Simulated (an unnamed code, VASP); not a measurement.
**Co in VASP and in the unnamed code**

INCAR

```
PREC = Accurate
ENCUT = 690
EDIFF = 1E-6
ISMEAR = 0
SIGMA = 0.011
LREAL = False
LASPH = True
NELM = 200
ALGO = Normal
ISIF = 2
LWAVE = False
LCHARG = False
ISPIN = 2
MAGMOM = 2 2 2 2
LORBIT = 11
LMAXMIX = 4
GGA = PE
NBANDS = 46
GGA_COMPAT = False
```

KPOINTS

```
Automatic mesh
0
Gamma
  12 12 4
```

Contents of POSCAR:

```
Co
1.0
    2.4705617809      0.0000000000      0.0000000000
   -1.2352808905      2.1395692639      0.0000000000
    0.0000000000      0.0000000000      8.0882338000
Co
4
Direct
    0.6666666667      0.3333333333      0.7500000000
    0.0000000000      0.0000000000      0.5000000000
    0.3333333333      0.6666666667      0.2500000000
    0.0000000000      0.0000000000      0.0000000000
```

Contents of input.yaml:

```yaml
crystal:
  lattice:
    - [2.4705617809, 0.0, 0.0]
    - [-1.2352808905, 2.1395692639, 0.0]
    - [0.0, 0.0, 8.0882338]
  atoms:
    - { symbol: Co, position: [0.6666666667, 0.3333333333, 0.75], spin: 2.0 }
    - { symbol: Co, position: [0.0, 0.0, 0.5], spin: 2.0 }
    - { symbol: Co, position: [0.3333333333, 0.6666666667, 0.25], spin: 2.0 }
    - { symbol: Co, position: [0.0, 0.0, 0.0], spin: 2.0 }
hamiltonian:
  xc: pbe
  pseudopotentials: { kind: paw }
magnetization:
  spin_polarized: true
kpoints:
  mp_grid: { grid: [12, 12, 4] }
scf:
  occupations: { method: gaussian, width: 0.011 }
output:
  forces: true
  stress: true
  eigenvalues: true
  write_density: true
  write_potential: true
  elf: true
  volumetric_format: npy
```

Alike in both runs: task single point; functional PBE; k mesh 12 × 12 × 4; occupations gaussian, width 0.011 eV; collinear spin.

|  | VASP | unnamed code |
| --- | --- | --- |
| version | VASP 6.6.1 | unnamed code |
| potentials or method | VASP PAW PBE potentials, release 64 (Co_sv) | unnamed-code PAW |
| plane-wave cutoff (eV) | 690 | 420 |
| valence electrons in the cell | 68 | 68 |

```tsv
	VASP	unnamed code	unnamed code less VASP
gap on the k mesh at the Fermi level (eV)	none	none	-
pressure (GPa)	3.3	4.7	+1.38
traceless stress, the component that is largest in VASP (GPa)	-3.17	-3.15	+0.014
net moment per atom (μB)	1.65	1.65	+0.001
size of the moment on the site where the two differ most (μB)	1.70	1.71	+0.008
```

Site moments also hang on the region over which each program counts them. A gap of «none» marks a metal or a gap that the smearing closes.

Time and hardware:

|  | VASP | unnamed code |
| --- | --- | --- |
| wall time | not given | 14 s |
| run on | 1 core | 2 threads |
| processor | Intel Xeon Platinum 8259CL (Skylake/Cascade Lake) | Arm Neoverse V1 |
| launch command | `mpirun -np 1 vasp_std > vasp.out` | `dft run input.yaml --threads 2 --pin off --max-ram 5632MiB --backend cpu --events-out ev --progress --plain --runs-dir out` |

Each run was timed once on a shared host, so it is rough. A time includes anything else that the run computed. The unnamed code was a development build.
